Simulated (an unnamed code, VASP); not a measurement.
# GeSe in VASP and in the unnamed code

Contents of INCAR:

```
SYSTEM = GeSe
PREC     = Accurate       ! precision mode
ENCUT    = 500            ! plane-wave cutoff, eV
EDIFF    = 1E-7           ! SCF threshold, eV
ISMEAR   = -1             ! smearing method
SIGMA    = 0.1            ! smearing width, eV
LREAL    = .FALSE.        ! projectors in reciprocal space
LASPH    = .TRUE.         ! aspherical terms in the spheres
NELM     = 120            ! most SCF steps
ALGO     = Normal         ! electronic algorithm
ISIF     = 3              ! what is computed and relaxed
LWAVE    = .FALSE.        ! write WAVECAR
LCHARG   = .FALSE.        ! write CHGCAR
GGA      = PE             ! functional
IBRION   = 2              ! ionic algorithm
NSW      = 50             ! ionic steps
EDIFFG   = -0.01          ! ionic threshold
GGA_COMPAT= .FALSE.      
NELMIN   = 4
```

File KPOINTS:

```
regular mesh
0
G
  2 6 4
  0 0 0
```

File POSCAR:

```
GeSe
1.0
   10.7900000000      0.0000000000      0.0000000000
    0.0000000000      3.8200000000      0.0000000000
    0.0000000000      0.0000000000      4.3800000000
Ge Se
4 4
Direct
    0.1210000000      0.7500000000      0.8940000000
    0.3790000000      0.2500000000      0.3940000000
    0.6210000000      0.7500000000      0.6060000000
    0.8790000000      0.2500000000      0.1060000000
    0.8520000000      0.7500000000      0.4970000000
    0.1480000000      0.2500000000      0.5030000000
    0.3520000000      0.7500000000      0.0030000000
    0.6480000000      0.2500000000      0.9970000000
```

Input for the unnamed code:

```yaml
crystal:
  lattice:
    bravais: orthorhombic
    a: 10.79
    b: 3.82
    c: 4.38
  space_group: 62
  setting:
    hermann_mauguin: Pnma
  atoms:
    - { symbol: Ge, position: [0.121, 0.75, 0.894] }
    - { symbol: Se, position: [0.852, 0.75, 0.497] }
basis:
  ecutwfc: 420.0
kpoints:
  mp_grid:
    grid: [2, 6, 4]
hamiltonian:
  xc: pbe
  pseudopotentials:
    kind: paw
scf:
  occupations:
    method: fermi_dirac
relax:
  max_steps: 30
  cell: {}
```

Alike in both runs: task relaxation of cell and atoms; functional PBE; k mesh 2 × 6 × 4; no spin polarisation.

|  | VASP | unnamed code |
| --- | --- | --- |
| version | VASP 6.6.1 | unnamed code |
| potentials or method | VASP PAW PBE potentials, release 64 (Ge_d, Se), cutoff 500 eV | plane waves, PAW |
| occupations | fermi-dirac, width 0.1 eV | fermi-dirac |
| valence electrons in the cell | 80 | 120 |

|  | VASP | unnamed code | unnamed code less VASP |
| --- | --- | --- | --- |
| relaxed volume (Å³/atom) | 24.59 | 24.72 | +0.130 |
| relaxed length of the cell vector where the two differ most in proportion (Å) | 11.369 | 11.408 | +0.0389 |

VASP's potentials hold 80 valence electrons a cell and the unnamed code's 120, so a difference there can come from the potentials and not from the codes.
